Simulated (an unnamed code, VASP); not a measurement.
**Two plane-wave programs on CaF2**

The input POSCAR:

```
CaF2
1.0
    0.0000000000      2.6921204582      2.6921204582
    2.6921204582      0.0000000000      2.6921204582
    2.6921204582      2.6921204582      0.0000000000
Ca F
1 2
Direct
    0.0000000000      0.0000000000      0.0000000000
    0.2500000000      0.2500000000      0.2500000000
    0.7500000000      0.7500000000      0.7500000000
```

INCAR.step1

```
PREC = Accurate
ENCUT = 660
ISMEAR = 0
SIGMA = 0.01
LREAL = F
LASPH = T
NELM = 120
NBANDS = 19
GGA = PE
ALGO = Normal
EDIFF = 1E-5
LWAVE = T
LCHARG = F
GGA_COMPAT = F
```

Contents of INCAR.step2:

```
PREC = Accurate
ENCUT = 660
EDIFF = 1E-6
ISMEAR = 0
SIGMA = 0.01
LREAL = F
LASPH = T
NELM = 120
ALGO = Normal
ISIF = 2
LWAVE = F
LCHARG = F
METAGGA = R2SCAN
LMIXTAU = T
NBANDS = 19
ISTART = 1
GGA_COMPAT = F
```

Contents of KPOINTS:

```
Automatic mesh
0
Gamma
  6 6 6
```

Input for the unnamed code:

```yaml
crystal:
  lattice:
    - [0.0, 2.6921204582, 2.6921204582]
    - [2.6921204582, 0.0, 2.6921204582]
    - [2.6921204582, 2.6921204582, 0.0]
  atoms:
    - { symbol: Ca, position: [0.0, 0.0, 0.0] }
    - { symbol: F, position: [0.25, 0.25, 0.25] }
    - { symbol: F, position: [0.75, 0.75, 0.75] }
kpoints:
  mp_grid: { grid: [6, 6, 6] }
hamiltonian:
  xc: r2scan
scf:
  occupations: { method: fixed }
  n_extra_bands: 4
output:
  forces: true
  stress: true
  eigenvalues: true
```

Alike in both runs: task single point; functional r2SCAN; k mesh 6 × 6 × 6; no spin polarisation.

|  | VASP | unnamed code |
| --- | --- | --- |
| version | VASP 6.6.1 | unnamed code |
| potentials or method | VASP PAW PBE potentials, release 64 (Ca_sv, F) | plane waves, PAW |
| plane-wave cutoff (eV) | 660 | 500 |
| occupations | gaussian, width 0.01 eV | fixed |
| valence electrons in the cell | 24 | 24 |

The unnamed code gave:

```
gap on the k mesh at the Fermi level (eV) : 8.22
pressure (GPa)                            : 2.9
```

Q: Estimate VASP's values.

A: gap on the k mesh at the Fermi level (eV): 8.21; pressure (GPa): 3.4.

VASP's potentials were made for PBE, not for r2SCAN.

Cost of the runs:

- unnamed code: 1.8 s of wall time on 2 threads of an Intel Xeon Platinum 8259CL (Skylake/Cascade Lake), started by `dft run input.yaml --threads 2 --pin off --max-ram 3686MiB --backend cpu --events-out ev --progress --plain --runs-dir out`.

Each run was timed once on a shared host, so it is rough. A time includes anything else that the run computed. The unnamed code was a development build. These times show the scale of the cost.
